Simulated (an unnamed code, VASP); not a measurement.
# SrTiO3: VASP beside the unnamed code

POSCAR

```
SrTiO3
1.0
    3.9455304050      0.0000000000      0.0000000000
    0.0000000000      3.9455304050      0.0000000000
    0.0000000000      0.0000000000      3.9455304050
Sr Ti O
1 1 3
Direct
    0.5000000000      0.5000000000      0.5000000000
    0.0000000000      0.0000000000      0.0000000000
    0.5000000000      0.0000000000      0.0000000000
    0.0000000000      0.5000000000      0.0000000000
    0.0000000000      0.0000000000      0.5000000000
```

Contents of INCAR.step1:

```
PREC = Accurate ; ENCUT = 520
ISMEAR = 0 ; SIGMA = 0.02
LREAL = False ; LASPH = True
NELM = 100 ; NBANDS = 28
GGA = PE ; ALGO = Normal
EDIFF = 1E-4 ; LWAVE = True
LCHARG = False
```

The input INCAR.step2:

```
PREC = Accurate ; ENCUT = 520
EDIFF = 1E-7 ; ISMEAR = 0
SIGMA = 0.02 ; LREAL = False
LASPH = True ; NELM = 100
ALGO = Normal ; ISIF = 2
LWAVE = False ; LCHARG = True
METAGGA = R2SCAN ; LMIXTAU = True
LELF = True ; LVHAR = True
NBANDS = 28 ; ISTART = 1
```

Contents of KPOINTS:

```
Automatic mesh
0
Gamma
  8 8 8
```

Input for the unnamed code:

```yaml
crystal:
  lattice:
    - [3.945530405, 0.0, 0.0]
    - [0.0, 3.945530405, 0.0]
    - [0.0, 0.0, 3.945530405]
  atoms:
    - { symbol: Sr, position: [0.5, 0.5, 0.5] }
    - { symbol: Ti, position: [0.0, 0.0, 0.0] }
    - { symbol: O, position: [0.5, 0.0, 0.0] }
    - { symbol: O, position: [0.0, 0.5, 0.0] }
    - { symbol: O, position: [0.0, 0.0, 0.5] }
basis:
  ecutwfc: 500
kpoints:
  mp_grid: { grid: [8, 8, 8] }
hamiltonian:
  xc: r2scan
scf:
  occupations: { method: gaussian, width: 0.02 }
output:
  forces: true
  stress: true
  eigenvalues: true
```

Alike in both runs: task single point; functional r2SCAN; k mesh 8 × 8 × 8; occupations gaussian, width 0.02 eV; no spin polarisation.

|  | VASP | unnamed code |
| --- | --- | --- |
| version | VASP 6.6.1 | unnamed code |
| potentials or method | VASP PAW PBE potentials, release 64 (Sr_sv, Ti_sv, O) | scalar-relativistic, plane waves, PAW |
| plane-wave cutoff (eV) | 520 | 500 |
| valence electrons in the cell | 40 | 40 |

|  | VASP | unnamed code | unnamed code less VASP |
| --- | --- | --- | --- |
| gap on the k mesh at the Fermi level (eV) | 2.21 | 2.19 | -0.013 |
| least direct gap on the mesh (eV) | 2.60 | 2.58 | -0.029 |
| pressure (GPa) | -4.4 | -5.2 | -0.83 |

VASP's potentials were made for PBE, not for r2SCAN.

Run times:

- unnamed code: 1.4 s of wall time on 2 threads of an AMD EPYC 9R45 (Zen 5), started by `dft run input.yaml --threads 2 --pin off --max-ram 5120MiB --backend cpu --events-out ev --progress --plain --runs-dir out`.

Each run was timed once on a host shared with other jobs, which can slow it. A run may also have computed things that aren't shown. The unnamed code was a development build.
